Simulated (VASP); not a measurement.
A run of VASP 6.6.1 is set up as follows.

The input POSCAR:

```
HfO2
1.0
    0.0000000000      2.5150000000      2.5150000000
    2.5150000000      0.0000000000      2.5150000000
    2.5150000000      2.5150000000      0.0000000000
Hf O
1 2
Direct
    0.0000000000      0.0000000000      0.0000000000
    0.2500000000      0.2500000000      0.2500000000
    0.7500000000      0.7500000000      0.7500000000
```

The input INCAR.step1:

```
SYSTEM = HfO2
  PREC = Accurate
  ENCUT = 660
  ISMEAR = 0
  SIGMA = 0.02
  LREAL = .False.
  LASPH = .True.
  NELM = 120
  GGA = PE
  ALGO = Normal
  EDIFF = 1E-5
  LWAVE = .True.
  LCHARG = .False.
  GGA_COMPAT = .False.
  IBRION = 2
  ISIF = 3
  EDIFFG = -0.005
  NELMIN = 4
  NSW = 100
```

Contents of INCAR.step2:

```
SYSTEM = HfO2
  PREC = Accurate
  ENCUT = 660
  EDIFF = 1E-7
  ISMEAR = 0
  SIGMA = 0.02
  LREAL = .False.
  LASPH = .True.
  NELM = 120
  ALGO = Normal
  ISIF = 3
  LWAVE = .False.
  LCHARG = .False.
  METAGGA = R2SCAN
  LMIXTAU = .True.
  IBRION = 2
  NSW = 100
  EDIFFG = -0.002
  ISTART = 1
  GGA_COMPAT = .False.
  NELMIN = 4
```

KPOINTS

```
regular mesh
0
Gamma
  8 8 8
  0 0 0
```

Potentials or basis: VASP PAW PBE potentials, release 64 (Hf_pv, O).

The run is started by

```sh
$ cat potpaw_PBE.64/Hf_pv/POTCAR potpaw_PBE.64/O/POTCAR > POTCAR
$ cp INCAR.step1 INCAR
$ mpirun -np 1 vasp_std > vasp.out
$ cp INCAR.step2 INCAR
$ mpirun -np 1 vasp_std > vasp.out
```

Question: What does it give for the band gap on the k mesh?

Answer: 4.37 eV.

Question: Predict the relaxed cell.

Answer: a = 3.558 Å, b = 3.558 Å, c = 3.558 Å, α = 60.00°, β = 60.00°, γ = 60.00°.

Question: What does it give for the space group after relaxing (to 0.1 Å)?

Answer: Fm-3m (No. 225).

Question: Predict the relaxed volume.

Answer: 10.61 Å³/atom.

Final structure:
```
CELL_PARAMETERS angstrom
0.00000 2.51571 2.51571
2.51571 0.00000 2.51571
2.51571 2.51571 0.00000
ATOMIC_POSITIONS crystal
Hf 0.00000 0.00000 0.00000
O 0.25000 0.25000 0.25000
O 0.75000 0.75000 0.75000
```

Caveat: the PAW data sets were made with another functional, which shifts forces and pressure a little; spin-orbit coupling is left out, which moves the levels of the heavy elements. A k mesh can miss the band edges.

Time and hardware: the r2SCAN cell relaxation behind this (3 atoms in its input) needed 2.8 min on one MPI rank of Intel Xeon 8481C. The host was shared with other jobs, which can slow a run.
